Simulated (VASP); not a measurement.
# AlB17N17 (a cell with a defect) in VASP: notebook

The runs below take AlB17N17 (a cell with a defect) through single point, with PBE.

Everything below comes from runs of VASP 6.6.1. Logs are shortened: lines on timing, memory, paths and dates and some standing lists are left out, and cuts for length are marked.

## 1. The cell of the first run

The cell holds a defect, 35 atoms: a = 7.465 Å, b = 7.465 Å, c = 6.495 Å, α = 90.00°, β = 90.00°, γ = 120.00°.

## 2. Single point, PBE

File INCAR:

```
  PREC = Accurate
  ENCUT = 520
  EDIFF = 1E-6
  ISMEAR = -1
  SIGMA = 0.01
  LREAL = Auto
  LASPH = T
  NELM = 120
  ALGO = Normal
  ISIF = 2
  LWAVE = F
  LCHARG = T
  GGA = PE
  LELF = T
  LVHAR = T
  NELECT = 136.0
  NBANDS = 92
  GGA_COMPAT = F
```

File KPOINTS:

```
Automatic mesh
0
Gamma
  1 1 1
  0.25 0.25 0.25
```

File POSCAR:

```
AlB17N17
1.0
    7.4650312800      0.0000000000      0.0000000000
   -3.7325156400      6.4649067300      0.0000000000
    0.0000000000      0.0000000000      6.4954828800
B N Al
17 17 1
Direct
    0.1043569874      0.2270230742      0.2140599899
    0.1999773920      0.1065047075      0.9001530922
    0.1068030532      0.5571628719      0.2506976048
    0.1965252106      0.4373602154      0.7604109027
    0.1055115927      0.8847604828      0.2165908257
    0.2095625060      0.7655969694      0.7980273516
    0.4464478156      0.2230270382      0.2155896684
    0.5694735945      0.0995339959      0.7645861119
    0.4379369355      0.5594261682      0.2522080391
    0.4405108676      0.8886281334      0.2399921651
    0.5327032931      0.7629534665      0.7333608737
    0.7749214591      0.2227291220      0.2549467115
    0.8984762050      0.0895797920      0.7207362542
    0.7787160924      0.5581964521      0.2624684002
    0.8533527341      0.3906260532      0.7728840323
    0.7736405940      0.8895266769      0.2415854262
    0.9126025609      0.8198132195      0.7706922014
    0.1137428048      0.2121487683      0.7825194976
    0.2207797145      0.1158035268      0.1490723658
    0.0728656469      0.5397714377      0.7854686240
    0.2175181535      0.4453451721      0.2395458550
    0.1116105849      0.8885673436      0.8231143240
    0.2180837954      0.7802615275      0.2431426622
    0.5506947743      0.1119774856      0.2447232992
    0.4077585751      0.5507844349      0.7024852631
    0.5467902610      0.4404309480      0.2937821614
    0.4333916671      0.8795701527      0.7805413537
    0.5516118723      0.7786557812      0.2446380091
    0.7827576689      0.1885024875      0.7011791247
    0.8860341324      0.1123080394      0.2388820090
    0.5532347946      0.2801202052      0.8136766885
    0.8843365639      0.4452557663      0.2584905589
    0.7620723872      0.8576395966      0.7178747271
    0.8855701713      0.7787790621      0.2422700558
    0.5011014969      0.3955684292      0.5972676815
```

Potentials or basis: VASP PAW PBE potentials, release 64 (B, N, Al).

The run is started by

```bash
cat potpaw_PBE.64/B/POTCAR potpaw_PBE.64/N/POTCAR potpaw_PBE.64/Al/POTCAR > POTCAR
mpirun -np 1 vasp_std > vasp.out
```

OUTCAR:

```text
PREC = Accurate
   ENCUT = 520
   EDIFF = 1E-6
   ISMEAR = -1
   LREAL = Auto
   LASPH = T
   NELM = 120
   ISIF = 2
   GGA = PE
   NELECT = 136.0

 ion  position               nearest neighbor table
   1  0.104  0.227  0.214-  30 1.42  21 1.42  19 1.53
   2  0.200  0.107  0.900-  18 1.46  22 1.50  19 1.62
   3  0.107  0.557  0.251-  32 1.44  21 1.44  23 1.44
   4  0.197  0.437  0.760-  25 1.42  20 1.47  18 1.48  35 2.66
   5  0.106  0.885  0.217-  23 1.41  34 1.43  19 1.56
   6  0.210  0.766  0.798-  22 1.44  27 1.45  20 1.47
   7  0.446  0.223  0.216-  24 1.40  26 1.50  19 1.52  35 2.73
   8  0.569  0.100  0.765-  27 1.44  29 1.45  31 1.45  15 2.15  35 2.73
   9  0.438  0.559  0.252-  28 1.42  21 1.43  26 1.50  35 2.71
  10  0.441  0.889  0.240-  28 1.43  23 1.44  24 1.44
  11  0.533  0.763  0.733-  25 1.39  27 1.43  33 1.49
  12  0.775  0.223  0.255-  30 1.44  32 1.44  24 1.45
  13  0.898  0.090  0.721-  29 1.39  18 1.45  33 1.51  17 2.09
  14  0.779  0.558  0.262-  32 1.41  34 1.43  26 1.51
  15  0.853  0.391  0.773-  29 1.41  20 1.45   8 2.15
  16  0.774  0.890  0.242-  28 1.44  34 1.44  30 1.44
  17  0.913  0.820  0.771-  33 1.33  22 1.35  13 2.09
  18  0.114  0.212  0.783-  13 1.45   2 1.46   4 1.48
  19  0.221  0.116  0.149-   7 1.52   1 1.53   5 1.56   2 1.62
  20  0.073  0.540  0.785-  15 1.45   4 1.47   6 1.47
  21  0.218  0.445  0.240-   1 1.42   9 1.43   3 1.44
  22  0.112  0.889  0.823-  17 1.35   6 1.44   2 1.50
  23  0.218  0.780  0.243-   5 1.41  10 1.44   3 1.44
  24  0.551  0.112  0.245-   7 1.40  10 1.44  12 1.45
  25  0.408  0.551  0.702-  11 1.39   4 1.42  35 1.76
  26  0.547  0.440  0.294-   7 1.50   9 1.50  14 1.51  35 2.00
  27  0.433  0.880  0.781-  11 1.43   8 1.44   6 1.45
  28  0.552  0.779  0.245-   9 1.42  10 1.43  16 1.44
  29  0.783  0.189  0.701-  13 1.39  15 1.41   8 1.45
  30  0.886  0.112  0.239-   1 1.42  12 1.44  16 1.44
  31  0.553  0.280  0.814-   8 1.45  35 1.79
  32  0.884  0.445  0.258-  14 1.41  12 1.44   3 1.44
  33  0.762  0.858  0.718-  17 1.33  11 1.49  13 1.51
  34  0.886  0.779  0.242-   5 1.43  14 1.43  16 1.44
  35  0.501  0.396  0.597-  25 1.76  31 1.79  26 2.00   4 2.66   9 2.71   7 2.73   8 2.73

  LATTYP: Found a hexagonal cell.
 ALAT       =     7.4650312800
 C/A-ratio  =     0.8701213212

  Lattice vectors:

 A1 = (   7.4650312800,   0.0000000000,   0.0000000000)
 A2 = (  -3.7325156400,   6.4649067300,   0.0000000000)
 A3 = (   0.0000000000,   0.0000000000,   6.4954828800)

Analysis of symmetry for initial positions (statically):
=====================================================================
 Subroutine PRICEL returns:
 Original cell was already a primitive cell.

 Routine SETGRP: Setting up the symmetry group for a
 hexagonal supercell.

 Subroutine GETGRP returns: Found  1 space group operations
 (whereof  1 operations were pure point group operations)
 out of a pool of 24 trial point group operations.

The static configuration has the point symmetry C_1 .

Analysis of symmetry for dynamics (positions and initial velocities):
=====================================================================
 Subroutine PRICEL returns:
 Original cell was already a primitive cell.

 Routine SETGRP: Setting up the symmetry group for a
 hexagonal supercell.

 Subroutine GETGRP returns: Found  1 space group operations
 (whereof  1 operations were pure point group operations)
 out of a pool of 24 trial point group operations.

The dynamic configuration has the point symmetry C_1 .

 Subroutine INISYM returns: Found  1 space group operations
 (whereof  1 operations are pure point group operations),
 and found     1 'primitive' translations

----------------------------------------------------------------------------------------

                                     Primitive cell

  volume of cell :     313.4768

  direct lattice vectors                    reciprocal lattice vectors
     7.465031280  0.000000000  0.000000000     0.133957912  0.077340636  0.000000000
    -3.732515640  6.464906730  0.000000000     0.000000000  0.154681273  0.000000000
     0.000000000  0.000000000  6.495482880     0.000000000  0.000000000  0.153953142

  length of vectors
     7.465031280  7.465031281  6.495482880     0.154681273  0.154681273  0.153953142

  position of ions in fractional coordinates (direct lattice)
     0.104356987  0.227023074  0.214059990
     0.199977392  0.106504708  0.900153092
     0.106803053  0.557162872  0.250697605
     0.196525211  0.437360215  0.760410903
     0.105511593  0.884760483  0.216590826
     0.209562506  0.765596969  0.798027352
[... 27 lines left out ...]
     0.885570171  0.778779062  0.242270056
     0.501101497  0.395568429  0.597267681

  ion indices of the primitive-cell ions
   primitive index   ion index
                 1           1
                 2           2
                 3           3
                 4           4
                 5           5
                 6           6
[... 27 lines left out ...]
                34          34
                35          35

----------------------------------------------------------------------------------------

 KPOINTS: Automatic mesh

Automatic generation of k-mesh.
 Grid dimensions read from file:
 generate k-points for:    1    1    1

 Generating k-lattice:

  Cartesian coordinates                     Fractional coordinates (reciprocal lattice)
     0.133957912  0.077340636  0.000000000     1.000000000  0.000000000  0.000000000
     0.000000000  0.154681273  0.000000000     0.000000000  1.000000000  0.000000000
     0.000000000  0.000000000  0.153953142     0.000000000  0.000000000  1.000000000

  Length of vectors
     0.154681273  0.154681273  0.153953142

  Shift w.r.t. Gamma in fractional coordinates (k-lattice)
     0.250000000  0.250000000  0.250000000

 Subroutine IBZKPT returns following result:
 ===========================================

 Found      6 irreducible k-points:

 Following reciprocal coordinates:
            Coordinates               Weight
  0.250000  0.250000  0.250000      2.000000
 -0.250000  0.500000  0.250000      2.000000
  0.500000  0.250000  0.250000      2.000000
 -0.250000 -0.250000  0.250000      2.000000
  0.250000  0.500000  0.250000      2.000000
  0.500000 -0.250000  0.250000      2.000000
   k-points           NKPTS =      6   k-points in BZ     NKDIM =      6   number of bands    NBANDS=     92
   number of dos      NEDOS =    301   number of ions     NIONS =     35
   total plane-waves  NPLWV = 150528
   dimension x,y,z NGX =    56 NGY =   56 NGZ =   48
   dimension x,y,z NGXF=   112 NGYF=  112 NGZF=   96
   ions per type =              17  17   1
   NGX,Y,Z   is equivalent  to a cutoff of  12.47, 12.47, 12.29 a.u.
   NGXF,Y,Z  is equivalent  to a cutoff of  24.94, 24.94, 24.57 a.u.
 SYSTEM =  unknown system
   PREC   = accura    normal or accurate (medium, high low for compatibility)
   ISTART =      0    job   : 0-new  1-cont  2-samecut
   ICHARG =      2    charge: 1-file 2-atom 10-const
   ISPIN  =      1    spin polarized calculation?
   LNONCOLLINEAR =      F non collinear calculations
   LSORBIT =      F    spin-orbit coupling
   LASPH  =      T    aspherical Exc in radial PAW
   ENCUT  =  520.0 eV  38.22 Ry    6.18 a.u.  13.88 13.88 12.08*2*pi/ulx,y,z
   NELM   =    120;   NELMIN=  2; NELMDL= -5     # of ELM steps
   EDIFF  = 0.1E-05   stopping-criterion for ELM
   LREAL  =      T    real-space projection
   EDIFFG = 0.1E-04   stopping-criterion for IOM
   NSW    =      0    number of steps for IOM
   IBRION =     -1    ionic relax: 0-MD 1-quasi-New 2-CG
   NFREE  =      0    steps in history (QN), initial steepest desc. (CG)
   ISIF   =      2    stress and relaxation
   ISYM   =      2    0-nonsym 1-usesym 2-fastsym
   POTIM  = 0.5000    time-step for ionic-motion
   TEBEG  =    0.0;   TEEND  =   0.0 temperature during run
   PSTRESS=    0.0 pullay stress
   NELECT =     136.0000    total number of electrons
   NUPDOWN=      -1.0000    fix difference up-down
   EMIN   =  10.00;   EMAX   =-10.00  energy-range for DOS
   EFERMI =   0.00;   METHOD = LEGACY
   ISMEAR =    -1;   SIGMA  =   0.01  broadening in eV -4-tet -1-fermi 0-gaus
   EFERMI_NEDOS =   21; number of points for ismear=-14 and -15
   IALGO  =     38    algorithm
   IMIX   =      4    mixing-type and parameters
     AMIX     =   0.40;   BMIX     =  1.00
     AMIX_MAG =   1.60;   BMIX_MAG =  1.00
  volume/ion in A,a.u.               =       8.96        60.44
  Fermi-wavevector in a.u.,A,eV,Ry     =   1.239327  2.341989 20.897626  1.535932
  Thomas-Fermi vector in A             =   2.373815
   LORBIT       =      0    0 simple, 1 ext, 2 COOP (PROOUT), +10 PAW based schemes
   GGA     = PE    functional components
   LHFCALC =     F    Hartree Fock is set to
   AEXX    =    0.0000 exact exchange contribution
   IVDW    =     0    specifies the selected vdW correction
   LEPSILON=     F    determine dielectric tensor
   LRPA    =     F    only Hartree local field effects (RPA)
 non-spin polarized calculation
  energy-cutoff  :      520.00
  volume of cell :      313.48
 maximum number of plane-waves:      8452
   NGX = 27   NGY = 27   NGZ = 25

 number of electron     135.9999997 magnetization

 Free energy of the ion-electron system (eV)
  ---------------------------------------------------
  ext. energy  EPLUGINS =         0.00000000
  ---------------------------------------------------
  free energy    TOTEN  =      -305.51712895 eV

  energy without entropy =     -305.51712895  energy(sigma->0) =     -305.51712895

 E-fermi :   2.9793     XC(G=0): -10.0832

 val. band max:        2.6945399494   @ k =  -0.2500  -0.2500   0.2500
 cond. band min:       5.2849098023   @ k =   0.5000  -0.2500   0.2500
 fundamental gap:      2.5903698529
 Fermi energy:         2.9793394669

 k-point     1 :       0.2500    0.2500    0.2500
  band No.  band energies     occupation
      1     -15.0920      2.00000
      2     -14.7197      2.00000
      3     -14.3683      2.00000
      4     -14.0781      2.00000
      5     -13.7955      2.00000
      6     -13.7403      2.00000
[... 72 lines left out ...]
     79       8.8039      0.00000
[... 414 lines left out ...]
     79       8.6474      0.00000
     80       9.0782      0.00000
 [bands above 80 left out]

------------------------ aborting loop because EDIFF is reached ----------------------------------------

  FORCE on cell =-STRESS in cart. coord.  units (eV):
  Direction    XX          YY          ZZ          XY          YZ          ZX
  --------------------------------------------------------------------------------------
  -------------------------------------------------------------------------------------
  Total       -5.5484562     -7.1325917    -23.2906664    -14.5355482      2.0293779      0.5090048
  in kB      -28.3581179    -36.4546227   -119.0384214    -74.2910780     10.3721353      2.6015195
  external PRESSURE =     -61.2837207 kB  Pullay stress =       0.0000000 kB

 VOLUME and BASIS-vectors are now :
 -----------------------------------------------------------------------------
  energy-cutoff  :      520.00
  volume of cell :      313.48
      direct lattice vectors                 reciprocal lattice vectors
     7.465031280  0.000000000  0.000000000     0.133957912  0.077340636  0.000000000
    -3.732515640  6.464906730  0.000000000     0.000000000  0.154681273  0.000000000
     0.000000000  0.000000000  6.495482880     0.000000000  0.000000000  0.153953142

 POSITION                                       TOTAL-FORCE (eV/Angst)
 -----------------------------------------------------------------------------------
     -0.06834      1.46768      1.39042        -0.117553      0.063307      0.075785
      1.09531      0.68854      5.84693         0.086339      0.068646      0.087843
     -1.28233      3.60201      1.62840        -0.192019      0.137569      0.000086
     -0.16539      2.82749      4.93924         0.259136     -0.089818     -0.014685
     -2.51473      5.71989      1.40686        -0.053361      0.044078     -0.039231
     -1.29321      4.94951      5.18357         0.030537     -0.072654      0.010460
[... 27 lines left out ...]
      3.70400      5.03473      1.57366         0.081856     -0.050206      0.009979
      2.26427      2.55731      3.87954         0.087399     -0.057238     -0.005890
 -----------------------------------------------------------------------------------
    total drift:                               -0.000370      0.001713      0.001586

  FREE ENERGIE OF THE ION-ELECTRON SYSTEM (eV)
  ---------------------------------------------------
  free  energy   TOTEN  =      -305.5171289476 eV

  energy  without entropy=     -305.5171289476  energy(sigma->0) =     -305.51712895
```

Run time: 8.3 min. Hardware: 1 thread of Intel Xeon (Emerald Rapids), shared host; peak memory 0.43 GiB.

Results:

* Free energy: -305.5171 eV
* Largest force: 0.297 eV/Å

Forces in eV/Å, atoms in the order of the input:
```
B   -0.118  0.063  0.076
B    0.086  0.069  0.088
B   -0.192  0.138  0.000
B    0.259 -0.090 -0.015
B   -0.053  0.044 -0.039
B    0.031 -0.073  0.010
B   -0.106  0.068 -0.076
B   -0.067 -0.162 -0.032
B   -0.162  0.097 -0.065
B   -0.165  0.147 -0.003
B    0.066 -0.160 -0.065
B   -0.215  0.064 -0.012
B    0.099 -0.120 -0.031
B   -0.062  0.038  0.048
B    0.033  0.000 -0.061
B   -0.180  0.116 -0.003
B    0.077 -0.020  0.024
N   -0.085  0.058 -0.028
N    0.097 -0.002 -0.011
N   -0.280  0.060  0.076
N    0.184 -0.093 -0.021
N   -0.056 -0.079 -0.036
N    0.067 -0.153  0.010
N    0.175 -0.053  0.012
N   -0.186  0.168  0.046
N    0.024 -0.104  0.088
N   -0.115  0.188  0.020
N    0.244 -0.137  0.020
N   -0.022  0.148  0.101
N    0.196 -0.139 -0.067
N    0.007  0.024 -0.090
N    0.163 -0.042  0.004
N    0.088  0.046  0.026
N    0.082 -0.050  0.010
Al   0.087 -0.057 -0.006
```

Levels at points of the mesh, in eV from the Fermi level:
```
           k point  band 66  band 67  band 68  band 69  band 70  band 71
(0.25, 0.25, 0.25)    -0.71    -0.54    -0.32     2.53     3.31     3.63
```

Caveat: the cell carries a net charge on a neutralising background, which shifts energy and pressure; the cell is charged against a uniform background, so pressure and absolute levels hang on convention.

(Continued in part 2 of 2.)
